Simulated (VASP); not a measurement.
The system is PbSe.

```
Pb Se
1.0
     0.00000    3.06000    3.06000
     3.06000    0.00000    3.06000
     3.06000    3.06000    0.00000
Pb Se
1 1
Cartesian
  0.0000 0.0000 0.0000
  3.0600 3.0600 3.0600
```

* Program: VASP 6.6.1
* Task: relaxation of cell and atoms
* Functional: LDA
* Potentials or basis: VASP PAW LDA potentials, release 64 (Pb_d, Se)
* Cutoff: 500 eV
* k mesh: 10 × 10 × 10
* Occupations: gaussian, width 0.01 eV
* Spin: no spin polarisation

At the start: pressure -2.0 GPa; volume 28.65 Å³/atom.

**Question.** How do energy, volume and symmetry change on relaxing?

**Answer.** Over 17 steps the energy falls by 6.4 meV/atom and the volume is 27.63 Å³/atom (-3.6 %); space group Fm-3m (No. 225, to 0.1 Å) before and after.

The path:
```
step  energy change (eV)  largest force (eV/Å)  pressure (GPa)  volume (Å³)
   1              0.0000                0.0000           -1.96        57.31
   2             -0.0108                0.0000            0.81        54.45
   3             -0.0129                0.0000            0.02        55.24
   4             -0.0129                0.0000           -0.02        55.28
   5             -0.0129                0.0000           -0.02        55.28
   6             -0.0129                0.0000           -0.02        55.28
   7             -0.0129                0.0000           -0.02        55.28
   8             -0.0129                0.0000           -0.02        55.28
   9             -0.0129                0.0000           -0.02        55.28
  10             -0.0129                0.0000           -0.02        55.28
  11             -0.0129                0.0000           -0.02        55.28
  12             -0.0129                0.0000           -0.02        55.28
  13             -0.0129                0.0000           -0.02        55.28
  14             -0.0129                0.0000           -0.02        55.28
  15             -0.0129                0.0000           -0.02        55.28
  16             -0.0129                0.0000           -0.02        55.27
  17             -0.0129                0.0000           -0.01        55.26
```

Final structure:
```
Pb Se
1.0
     0.00000    3.02324    3.02324
     3.02324    0.00000    3.02324
     3.02324    3.02324    0.00000
Pb Se
1 1
Direct
  0.00000 0.00000 0.00000
  0.50000 0.50000 0.50000
```

Time and hardware: the LDA cell relaxation behind this (2 atoms in its input) took 2.2 min of wall time on one MPI rank of Intel Xeon 8481C. Command: `mpirun -np 1 vasp_std > vasp.out`. The host was shared with other jobs.
